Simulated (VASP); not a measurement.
Runs of VASP 6.6.1 on Sr2SO. It takes space group P4/mmm (No. 123, tetragonal). Conventional cell: a = 4.043 Å, b = 4.043 Å, c = 5.718 Å, α = 90.00°, β = 90.00°, γ = 90.00°. Within 3.8 Å of Sr (site symmetry 4/mmm) lie 2 O at 2.86 Å and 4 S at 2.86 Å. Within 3.8 Å of Sr (site symmetry 4/mmm) lie 2 S at 2.86 Å and 4 O at 2.86 Å. S (site symmetry 4/mmm) has 6 Sr at 2.86 Å within 3.8 Å. Within 3.8 Å of O (site symmetry 4/mmm) lie 6 Sr at 2.86 Å. 

```tsv
level	share of exact exchange	screening parameter	gap on the mesh (eV)	pressure (GPa)
r2SCAN0	0.25	-	4.44	-1.4
PBE-based screened hybrid with 25 % exact exchange	0.25	0.20787 1/Å	3.39	(a)
PBE-based screened hybrid with 35 % exact exchange	0.35	0.20787 1/Å	3.90	-1.4
PBE-based screened hybrid with 15 % exact exchange	0.15	0.20787 1/Å	(b)	-0.6
```

Alike in all rows: task single point; potentials or basis VASP PAW PBE potentials, release 64 (Sr_sv, S, O); no spin polarisation; cell as given; k mesh 4 × 4 × 3; cutoff (eV) 520; smearing fermi-dirac 0.05 eV.

Question: Fill in the values left out.

Answer: (a) -1.0; (b) 2.90.

Caveats: the PAW data sets were made with another functional, which shifts forces and pressure a little.

A k mesh can miss the band edges, and the runs leave out spin-orbit coupling on Sr.

Run times: 4 timed runs behind this (inputs of 4 atoms) took 28 to 31 min of wall time each, on one MPI rank of various Intel Xeon processors. Among them: r2SCAN0 single point, 31 min. Launch command: `mpirun -np 1 vasp_std > vasp.out`. The hosts were shared, so the times are rough.
